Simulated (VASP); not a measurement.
# Co (P3_121) in VASP: relaxation of cell and atoms with PBEsol

Aim: the relaxation of cell and atoms of Co with PBEsol.

All numbers are computed with VASP 6.6.1; they aren't measurements. Logs are shortened: lines on timing, memory, paths and dates and some standing lists are left out, and cuts for length are marked.

### Step 1. The cell of the first run

It takes space group P3_121 (No. 152, trigonal). The conventional cell has a = 3.232 Å, b = 3.232 Å, c = 3.667 Å, α = 90.00°, β = 90.00°, γ = 120.00°. Co (site symmetry 2) has 2 Co at 1.76 Å within 2.3 Å.

### Step 2. Relaxation of cell and atoms, PBEsol

The input, INCAR:

```
SYSTEM = Co
PREC     = Accurate       ! precision mode
ENCUT    = 690            ! plane-wave cutoff, eV
EDIFF    = 1E-7           ! SCF threshold, eV
ISMEAR   = 0              ! smearing method
SIGMA    = 0.1            ! smearing width, eV
LREAL    = .FALSE.        ! projectors in reciprocal space
LASPH    = .TRUE.         ! aspherical terms in the spheres
NELM     = 120            ! most SCF steps
ALGO     = Normal         ! electronic algorithm
ISIF     = 3              ! what is computed and relaxed
LWAVE    = .FALSE.        ! write WAVECAR
LCHARG   = .FALSE.        ! write CHGCAR
GGA      = PS             ! functional
IBRION   = 2              ! ionic algorithm
NSW      = 90             ! ionic steps
EDIFFG   = -0.04          ! ionic threshold
GGA_COMPAT= .FALSE.      
NELMIN   = 4
```

The input, KPOINTS:

```
regular mesh
0
G
  6 6 6
  0 0 0
```

The input, POSCAR:

```
Co
1.0
    3.2321793139      0.0000000000      0.0000000000
   -1.6160896570      2.7991493955      0.0000000000
    0.0000000000      0.0000000000      3.6670156285
Co
3
Direct
    0.2254000000      0.0000000000      0.3333333333
    0.0000000000      0.2254000000      0.6666666667
    0.7746000000      0.7746000000      0.0000000000
```

Potentials or basis: VASP PAW PBE potentials, release 64 (Co_sv).

Run with:

```bash
> cat potpaw_PBE.64/Co_sv/POTCAR > POTCAR
> mpirun -np 1 vasp_std > vasp.out
```

OUTCAR:

```text
SYSTEM = Co
   PREC = Accurate
   ENCUT = 690
   EDIFF = 1E-7
   ISMEAR = 0
   LREAL = .FALSE.
   LASPH = .TRUE.
   NELM = 120
   ISIF = 3
   GGA = PS
   IBRION = 2
   NSW = 90
   EDIFFG = -0.04
   NELMIN = 4

 ion  position               nearest neighbor table
   1  0.225  0.000  0.333-   3 1.76   2 1.76
   2  0.000  0.225  0.667-   3 1.76   1 1.76
   3  0.775  0.775  0.000-   1 1.76   2 1.76

  LATTYP: Found a hexagonal cell.
 ALAT       =     3.2321793139
 C/A-ratio  =     1.1345334749

  Lattice vectors:

 A1 = (   3.2321793139,   0.0000000000,   0.0000000000)
 A2 = (  -1.6160896570,   2.7991493955,   0.0000000000)
 A3 = (   0.0000000000,   0.0000000000,   3.6670156285)

Analysis of symmetry for initial positions (statically):
=====================================================================
 Subroutine PRICEL returns:
 Original cell was already a primitive cell.

 Routine SETGRP: Setting up the symmetry group for a
 hexagonal supercell.

 Subroutine GETGRP returns: Found  6 space group operations
 (whereof  2 operations were pure point group operations)
 out of a pool of 24 trial point group operations.

The static configuration has the point symmetry C_2 .
 The point group associated with its full space group is D_3 .

Analysis of symmetry for dynamics (positions and initial velocities):
=====================================================================
 Subroutine PRICEL returns:
 Original cell was already a primitive cell.

 Routine SETGRP: Setting up the symmetry group for a
 hexagonal supercell.

 Subroutine GETGRP returns: Found  6 space group operations
 (whereof  2 operations were pure point group operations)
 out of a pool of 24 trial point group operations.

The dynamic configuration has the point symmetry C_2 .
 The point group associated with its full space group is D_3 .

 Subroutine INISYM returns: Found  6 space group operations
 (whereof  2 operations are pure point group operations),
 and found     1 'primitive' translations

----------------------------------------------------------------------------------------

                                     Primitive cell

  volume of cell :      33.1768

  direct lattice vectors                    reciprocal lattice vectors
     3.232179314  0.000000000  0.000000000     0.309388775  0.178625693  0.000000000
    -1.616089657  2.799149396  0.000000000     0.000000000  0.357251386  0.000000000
     0.000000000  0.000000000  3.667015629     0.000000000  0.000000000  0.272701319

  length of vectors
     3.232179314  3.232179314  3.667015629     0.357251386  0.357251386  0.272701319
[... 100 lines left out ...]
   IALGO  =     38    algorithm
   IMIX   =      4    mixing-type and parameters
     AMIX     =   0.40;   BMIX     =  1.00
     AMIX_MAG =   1.60;   BMIX_MAG =  1.00
  volume/ion in A,a.u.               =      11.06        74.63
  Fermi-wavevector in a.u.,A,eV,Ry     =   1.889384  3.570417 48.569672  3.569770
  Thomas-Fermi vector in A             =   2.930987
   LORBIT       =      0    0 simple, 1 ext, 2 COOP (PROOUT), +10 PAW based schemes
   GGA     = PS    functional components
   LHFCALC =     F    Hartree Fock is set to
   AEXX    =    0.0000 exact exchange contribution
   IVDW    =     0    specifies the selected vdW correction
   LEPSILON=     F    determine dielectric tensor
   LRPA    =     F    only Hartree local field effects (RPA)
 conjugate gradient relaxation of ions
 non-spin polarized calculation
 Gauss-broadening in eV      SIGMA  =   0.10
  energy-cutoff  :      690.00
  volume of cell :       33.18
 maximum number of plane-waves:      1383
   NGX = 13   NGY = 13   NGZ = 15

--------------------------------------- Ionic step        1  -------------------------------------------

 number of electron      50.9999994 magnetization

 Free energy of the ion-electron system (eV)
  ---------------------------------------------------
  ext. energy  EPLUGINS =         0.00000000
  ---------------------------------------------------
  free energy    TOTEN  =       -16.19223981 eV

  energy without entropy =      -16.16559218  energy(sigma->0) =      -16.17891600

------------------------ aborting loop because EDIFF is reached ----------------------------------------

  FORCE on cell =-STRESS in cart. coord.  units (eV):
  Direction    XX          YY          ZZ          XY          YZ          ZX
  --------------------------------------------------------------------------------------
  -------------------------------------------------------------------------------------
  Total        8.8117661      8.8117661     23.7054826     -0.0000000      0.0000000      0.0000000
  in kB      425.5388926    425.5388926   1144.7880780     -0.0000000      0.0000000      0.0000000
  external PRESSURE =     665.2886211 kB  Pullay stress =       0.0000000 kB
[... 92 lines left out ...]
  FREE ENERGIE OF THE ION-ELECTRON SYSTEM (eV)
  ---------------------------------------------------
  free  energy   TOTEN  =       -16.9898356256 eV

  energy  without entropy=      -16.9065951848  energy(sigma->0) =      -16.94821541

 E-fermi :   9.2435     XC(G=0): -12.9257

 val. band max:        9.2396140421   @ k =   0.3333   0.1667   0.1667
 cond. band min:       9.2581570003   @ k =   0.0000   0.3333   0.3333
 fundamental gap:      0.0185429582
 Fermi energy:         9.2435302140

 k-point     1 :       0.0000    0.0000    0.0000
  band No.  band energies     occupation
      1     -85.4134      2.00000
      2     -85.2716      2.00000
      3     -85.2716      2.00000
      4     -49.1126      2.00000
      5     -49.1126      2.00000
      6     -49.0298      2.00000
[... 781 lines left out ...]
     29      10.1996      0.00000
     30      15.2604      0.00000

 [... further k-points ...]

[... ionic steps 4 to 35 ...]

--------------------------------------- Ionic step       36  -------------------------------------------

 number of electron      50.9999967 magnetization

------------------------ aborting loop because EDIFF is reached ----------------------------------------
[... 69 lines left out ...]
--------------------------------------- Ionic step       38  -------------------------------------------

 number of electron      50.9999979 magnetization

 Free energy of the ion-electron system (eV)
  ---------------------------------------------------
  ext. energy  EPLUGINS =         0.00000000
  ---------------------------------------------------
  free energy    TOTEN  =       -22.05089086 eV

  energy without entropy =      -21.98401407  energy(sigma->0) =      -22.01745246

 E-fermi :  12.9945     XC(G=0): -14.6019

 val. band max:       12.9938210276   @ k =   0.3333   0.0000   0.3333
 cond. band min:      12.9945866481   @ k =   0.3333   0.0000   0.1667
 fundamental gap:      0.0007656206
 Fermi energy:        12.9945111288

 k-point     1 :       0.0000    0.0000    0.0000
  band No.  band energies     occupation
      1     -81.7247      2.00000
      2     -81.6244      2.00000
      3     -81.6244      2.00000
      4     -45.2015      2.00000
      5     -45.1941      2.00000
      6     -45.1941      2.00000
[... 813 lines left out ...]
  FREE ENERGIE OF THE ION-ELECTRON SYSTEM (eV)
  ---------------------------------------------------
  free  energy   TOTEN  =       -22.0508908564 eV

  energy  without entropy=      -21.9840140662  energy(sigma->0) =      -22.01745246

 reached required accuracy - stopping structural energy minimisation
```

OSZICAR:

```text
N       E                     dE             d eps       ncg     rms          rms(c)
DAV:   1     0.129627436745E+04    0.12963E+04   -0.33948E+04  2486   0.617E+03
DAV:   2     0.175873663596E+03   -0.11204E+04   -0.11005E+04  2666   0.143E+03
DAV:   3    -0.895005269299E+01   -0.18482E+03   -0.18045E+03  3144   0.615E+02
[... 473 lines left out ...]
DAV:   4    -0.220510484773E+02    0.12424E-02   -0.34436E-03  3102   0.851E-01    0.132E-01
DAV:   5    -0.220508874924E+02    0.16098E-03   -0.23719E-04  3022   0.381E-01    0.201E-02
DAV:   6    -0.220508909022E+02   -0.34098E-05   -0.10109E-05  3318   0.598E-02    0.812E-03
DAV:   7    -0.220508908445E+02    0.57715E-07   -0.14055E-06  2974   0.237E-02    0.818E-04
DAV:   8    -0.220508908564E+02   -0.11891E-07   -0.62101E-08  1104   0.670E-03
  38 F= -.22050891E+02 E0= -.22017452E+02  d E =-.178913E-02
```

Wall time 21 min (1 thread of AMD EPYC 7R43 (Zen 3), shared host); peak memory 0.15 GiB.

What came out:

- Free energy: -22.0509 eV
- Relaxed volume: 10.04 Å³/atom
- Relaxed cell: a = 3.831 Å, b = 3.831 Å, c = 2.370 Å, α = 90.00°, β = 90.00°, γ = 120.00°
- Space group after relaxing (to 0.1 Å): Im-3m (No. 229)
- Pressure after relaxing: 0.0 GPa
- Largest force after relaxing: 0.035 eV/Å
- Band gap on the k mesh: zero (an odd number of electrons rules out a gap without spin polarisation)

Forces on the atoms (eV/Å):
```
Co  -0.035  0.000  0.000
Co   0.018 -0.031  0.000
Co   0.018  0.031  0.000
```

Final structure:
```yaml
crystal:
  lattice:
    - [3.83130, 0.00000, 0.00000]
    - [-1.91565, 3.31801, 0.00000]
    - [0.00000, 0.00000, 2.37010]
  atoms:
    - { symbol: Co, position: [0.33432, 0.00000, 0.33333] }
    - { symbol: Co, position: [0.00000, 0.33432, 0.66667] }
    - { symbol: Co, position: [0.66568, 0.66568, 0.00000] }
```

Caveat: the k points lie up to 0.44 Å⁻¹ apart in the final cell, too coarse for converged energies and pressures of a metal; the highest band is partly filled, so the run has too few bands; a cell axis changed by over 15 % at a fixed basis, so the end point is rough; the PAW data sets were made with another functional, which shifts forces and pressure a little; the run has no spin polarisation. Spin polarisation is off, so any magnetic state and its effect on volume and gap are missing.
